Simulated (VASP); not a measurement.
Input of a VASP 6.6.1 run:

INCAR

```
SYSTEM = RbBr
PREC = Accurate ; ENCUT = 520
EDIFF = 1E-6 ; ISMEAR = -1
SIGMA = 0.02 ; LREAL = .False.
LASPH = .True. ; NELM = 80
ALGO = Normal ; ISIF = 2
LWAVE = .False. ; LCHARG = .False.
GGA = PE ; NBANDS = 15
```

Contents of KPOINTS:

```
regular mesh
0
Gamma
  6 6 6
  0 0 0
```

POSCAR

```
RbBr
1.0
    0.0000000000      3.4608261073      3.4608261073
    3.6487489649      0.0000000000      3.4608261073
    3.6487489649      3.4608261073      0.0000000000
Rb Br
1 1
Direct
    0.0000000000      0.0000000000      0.0000000000
    0.5000000000      0.5000000000      0.5000000000
```

Potentials or basis: VASP PAW PBE potentials, release 64 (Rb_sv, Br).

Launch:

```sh
$ cat potpaw_PBE.64/Rb_sv/POTCAR potpaw_PBE.64/Br/POTCAR > POTCAR
$ mpirun -np 1 vasp_std > vasp.out
```

(1) What does it give for the band gap on the k mesh?

(2) Predict the pressure.

Results:

(1) 4.15 eV.

(2) 0.0 GPa.

Caveat: the cell differs from its parent crystal (uniaxial x strain +5.4%).

Run time: the PBE single point behind this (2 atoms in its input) needed 27 s of wall time on one MPI rank of Intel Xeon Platinum 8559C (Emerald Rapids). The host was shared with other jobs, which can slow a run.
